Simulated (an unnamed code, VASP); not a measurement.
# GaN: VASP beside the unnamed code

```xyz
2
Lattice="0.0000 2.2742 2.2742 2.2742 0.0000 2.2742 2.2742 2.2742 0.0000" Properties=species:S:1:pos:R:3 pbc="T T T"
Ga    0.0000    0.0000    0.0000
N     1.1371    1.1371    1.1371
```

Alike in both runs: functional PBE; k mesh 10 × 10 × 10; occupations gaussian, width 0.02 eV; no spin polarisation.

The unnamed code relaxed the structure, and its values are those at the end. VASP's run is a single point on that final structure, the one shown.

|  | VASP | unnamed code |
| --- | --- | --- |
| version | VASP 6.6.1 | unnamed code |
| potentials or method | VASP PAW PBE potentials, release 64 (Ga_d, N) | scalar-relativistic, plane waves, PAW |
| plane-wave cutoff (eV) | 600 | 420 |
| valence electrons in the cell | 18 | 18 |

```tsv
	VASP	unnamed code	unnamed code less VASP
gap on the k mesh at the Fermi level (eV)	1.55	1.54	-0.006
least direct gap on the mesh (eV)	1.55	1.54	-0.006
pressure (GPa)	0.0	0.0	+0.05
```

Time and hardware:

- unnamed code: 3 s of wall time on 4 threads of an Intel Xeon 6975P-C (Granite Rapids), started by `dft run input.yaml --threads 4 --pin off --max-ram 10240MiB --backend cpu --events-out ev --progress --plain --runs-dir out`.

Each run was timed once on a shared host, so it is rough. The unnamed code's time covers its whole relaxation, of 7 steps. The unnamed code was a development build. These times show the scale of the cost.
